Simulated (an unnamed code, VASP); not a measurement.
**BeCdS4 in VASP and in the unnamed code**

```
CELL_PARAMETERS angstrom
4.84225 0.00000 -0.00260
0.00000 3.79336 0.00000
-0.01052 0.00000 5.93071
ATOMIC_POSITIONS crystal
Be 0.00000 0.00000 0.00000
Cd 0.50000 0.50000 0.50000
S 0.69971 0.50000 0.07747
S 0.30029 0.50000 0.92253
S 0.14570 0.00000 0.37037
S 0.85430 0.00000 0.62963
```

Change from the starting cell: species swapped into the CrFeSb4 type (P2/m, No. 10).

Alike in both runs: functional PBE; k mesh 6 × 8 × 6; occupations gaussian, width 0.02 eV; no spin polarisation.

The unnamed code relaxed the structure, and its values are those at the end. VASP's run is a single point on that final structure, the one shown.

```csv
,VASP,unnamed code
version,VASP 6.6.1,unnamed code
potentials or method,"VASP PAW PBE potentials, release 64 (Be, Cd, S)","scalar-relativistic, plane waves, PAW"
plane-wave cutoff (eV),520,420
valence electrons in the cell,38,46
```

The unnamed code gave:

* gap on the k mesh at the Fermi level (eV): 0.64
* least direct gap on the mesh (eV): 0.92
* pressure (GPa): 0.0
* rms of the force components (eV/Å): 0.002

**Question.** What did VASP give for the same quantities?

**Answer.** gap on the k mesh at the Fermi level (eV): 0.67; least direct gap on the mesh (eV): 0.95; pressure (GPa): -0.1; rms of the force components (eV/Å): 0.050.

VASP's potentials hold 38 valence electrons a cell and the unnamed code's 46, so a difference there can come from the potentials and not from the codes.

Time and hardware:

- unnamed code: 112 s of wall time on 1 thread of an Arm Neoverse V2, started by `dft run input.yaml --threads 1 --pin off --max-ram 2560MiB --backend cpu --events-out ev --progress --plain --runs-dir out`.

Each time is that of a single run on a shared host, so it is rough. The unnamed code's time covers its whole relaxation, of 6 steps. The unnamed code was a development build.
